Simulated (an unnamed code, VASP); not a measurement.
# Ni3Ge in VASP and in the unnamed code

Contents of INCAR:

```
PREC     = Accurate       # precision mode
ENCUT    = 620            # plane-wave cutoff, eV
EDIFF    = 1E-6           # SCF threshold, eV
ISMEAR   = 0              # smearing method
SIGMA    = 0.1            # smearing width, eV
LREAL    = False          # projectors in reciprocal space
LASPH    = True           # aspherical terms in the spheres
NELM     = 300            # most SCF steps
ALGO     = All            # electronic algorithm
ISIF     = 2              # what is computed and relaxed
LWAVE    = False          # write WAVECAR
LCHARG   = False          # write CHGCAR
GGA      = PS             # functional
NBANDS   = 30             # bands
GGA_COMPAT= False        
ISEARCH  = 1
```

File KPOINTS:

```
Automatic mesh
0
Gamma
  1 1 1
```

POSCAR

```
Ni3Ge
1.0
    3.4921308755      0.0330371922      0.0133476459
    0.0330371922      3.5189143404     -0.0344976617
    0.0133476459     -0.0344976617      3.5199447481
Ni Ge
3 1
Direct
    0.4739496166      0.0232595574      0.5124385135
   -0.0224428142      0.4625648026      0.4958186937
    0.4663278887      0.5002115001     -0.0363427871
   -0.0032233850      0.0275891387     -0.0046931609
```

Input for the unnamed code:

```yaml
crystal:
  lattice:
    - [3.4921308755, 0.0330371922, 0.0133476459]
    - [0.0330371922, 3.5189143404, -0.0344976617]
    - [0.0133476459, -0.0344976617, 3.5199447481]
  atoms:
    - { symbol: Ni, position: [0.4739496166, 0.0232595574, 0.5124385135] }
    - { symbol: Ni, position: [-0.0224428142, 0.4625648026, 0.4958186937] }
    - { symbol: Ni, position: [0.4663278887, 0.5002115001, -0.0363427871] }
    - { symbol: Ge, position: [-0.003223385, 0.0275891387, -0.0046931609] }
basis:
  ecutwfc: 420
kpoints:
  mp_grid: { grid: [1, 1, 1] }
hamiltonian:
  xc: pbesol
scf:
  occupations: { method: gaussian, width: 0.1 }
output:
  forces: true
  stress: true
  eigenvalues: true
```

Change from the starting cell: kmesh displaced: [1, 1, 1] Gamma-centred.

Alike in both runs: task single point; functional PBEsol; k mesh 1 × 1 × 1; occupations gaussian, width 0.1 eV; no spin polarisation.

```csv
,VASP,unnamed code
version,VASP 6.6.1,unnamed code
potentials or method,"VASP PAW PBE potentials, release 64 (Ni, Ge_d)","scalar-relativistic, plane waves, PAW"
plane-wave cutoff (eV),620,420
valence electrons in the cell,44,68
```

VASP gave:

* rms of the force components (eV/Å): 1.549

Task: Which values does the unnamed code return?

Result: rms of the force components (eV/Å): 1.552.

VASP's potentials were made for PBE, not for PBEsol. Atom by atom the forces differ by 0.037 eV/Å (rms over components). VASP's potentials hold 44 valence electrons a cell and the unnamed code's 68, so a difference there can come from the potentials and not from the codes.

The k mesh is coarse, so the values compare programs but aren't converged.

Cost of the runs:

- unnamed code: 3.3 s of wall time on 1 thread of an Intel Xeon at 2.5 GHz (Skylake/Cascade Lake), started by `dft run input.yaml --threads 1 --pin off --max-ram 2560MiB --backend cpu --events-out ev --progress --plain --runs-dir out`.

Each time is that of a single run on a host shared with other jobs, which can slow it. A run may also have computed things that aren't shown. The unnamed code was a development build.
